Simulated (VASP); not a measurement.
A run of VASP 6.6.1 is set up as follows.

INCAR

```
SYSTEM = SiC
  PREC = Accurate
  ENCUT = 520
  EDIFF = 1E-6
  ISMEAR = 0
  SIGMA = 0.04
  LREAL = .False.
  LASPH = .True.
  NELM = 120
  ALGO = Normal
  ISIF = 2
  LWAVE = .False.
  LCHARG = .False.
  LDIPOL = .True.
  IDIPOL = 3
  DIPOL = 0.5 0.5 0.682
  GGA = PE
  IVDW = 12
  NBANDS = 11
  GGA_COMPAT = .False.
  NELMDL = -8
```

KPOINTS

```
regular mesh
0
Gamma
  12 12 1
  0 0 0
```

Contents of POSCAR:

```
SiC
1.0
    3.0912746496      0.0000000000      0.0000000000
   -1.5456373248      2.6771223766      0.0000000000
    0.0000000000      0.0000000000     22.0049972221
Si C
1 1
Direct
    0.3333333333      0.6666666667      0.6811561767
    1.0000000000      0.0000000000      0.6824553603
```

Potentials or basis: VASP PAW PBE potentials, release 64 (Si, C).

Command:

```bash
$ cat potpaw_PBE.64/Si/POTCAR potpaw_PBE.64/C/POTCAR > POTCAR
$ mpirun -np 1 vasp_std > vasp.out
```

**Question.** What does it give for the dispersion energy per atom?

**Answer.** -0.122 eV.

**Question.** Estimate the largest force.

**Answer.** 0.161 eV/Å.

Forces in eV/Å, atoms in the order of the input:
```
Si   0.000  0.000  0.161
C    0.000  0.000 -0.161
```

Timing: the PBE+D3(BJ) single point behind this (2 atoms in its input) took 90 s of wall time on one MPI rank of Intel Xeon 8259CL. The host was shared with other jobs, which can slow a run.
